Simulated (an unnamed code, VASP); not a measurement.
## BeTe: VASP beside the unnamed code

The input INCAR:

```
SYSTEM = BeTe
  ALGO = Normal
  EDIFF = 1E-7
  ENCUT = 520
  ISIF = 2
  ISMEAR = 0
  LASPH = .TRUE.
  LCHARG = .FALSE.
  LREAL = .FALSE.
  LWAVE = .FALSE.
  NBANDS = 11
  NELM = 60
  PREC = Accurate
  SIGMA = 0.01
```

The input KPOINTS:

```
k-points
0
G
  8 8 8
  0 0 0
```

The input POSCAR:

```
BeTe
1.0
    0.0000000000      2.8286236224      2.8286236224
    2.8286236224      0.0000000000      2.8286236224
    2.8286236224      2.8286236224      0.0000000000
Be Te
1 1
Direct
    0.0000000000      0.0000000000      0.0000000000
    0.2500000000      0.2500000000      0.2500000000
```

Input for the unnamed code:

```yaml
crystal:
  lattice:
    - [0.0, 2.8286236224, 2.8286236224]
    - [2.8286236224, 0.0, 2.8286236224]
    - [2.8286236224, 2.8286236224, 0.0]
  atoms:
    - { symbol: Be, position: [0.0, 0.0, 0.0] }
    - { symbol: Te, position: [0.25, 0.25, 0.25] }
kpoints:
  mp_grid: { grid: [8, 8, 8] }
  band_path:
    path:
      - [0.0, 0.0, 0.0]
      - [-0.5, -0.5, 0.0]
      - [-0.375, -0.375, 0.25]
      - [-0.375, 0.0, 0.375]
      - [0.0, 0.0, 0.5]
      - [-0.5, -0.25, 0.25]
      - [0.0, 0.5, 0.5]
    npoints: 1
hamiltonian:
  xc: lda
scf:
  occupations: { method: fixed }
  n_extra_bands: 4
output:
  forces: true
  stress: true
  eigenvalues: true
```

Alike in both runs: task single point; functional LDA; k mesh 8 × 8 × 8; no spin polarisation.

```csv
,VASP,unnamed code
version,VASP 6.6.1,unnamed code
potentials or method,"VASP PAW LDA potentials, release 64 (Be, Te)","plane waves, PAW"
plane-wave cutoff (eV),520,420
occupations,"gaussian, width 0.01 eV",fixed
valence electrons in the cell,8,18
```

VASP gave:

* gap on the k mesh at the Fermi level (eV): 1.90
* pressure (GPa): -2.9

Question: What did the unnamed code give for the same quantities?

Answer: gap on the k mesh at the Fermi level (eV): 1.92; pressure (GPa): -3.1.

LDA's correlation is that of Perdew and Zunger in VASP and of Perdew and Wang (1992) in the unnamed code. VASP's potentials hold 8 valence electrons a cell and the unnamed code's 18, so a difference there can come from the potentials and not from the codes.

Spin-orbit coupling is off throughout.

Time and hardware:

|  | VASP | unnamed code |
| --- | --- | --- |
| wall time | not given | 0.81 s |
| run on | 1 core | 4 threads |
| processor | AMD EPYC 9R45 (Zen 5) | Arm Neoverse V1 |
| launch command | `mpirun -np 1 vasp_std > vasp.out` | `dft run input.yaml --threads 4 --pin off --max-ram 7372MiB --backend cpu --events-out ev --progress --plain --runs-dir out` |

Each time is that of a single run on a host shared with other jobs, which can slow it. A run may also have computed things that aren't shown. The unnamed code was a development build.
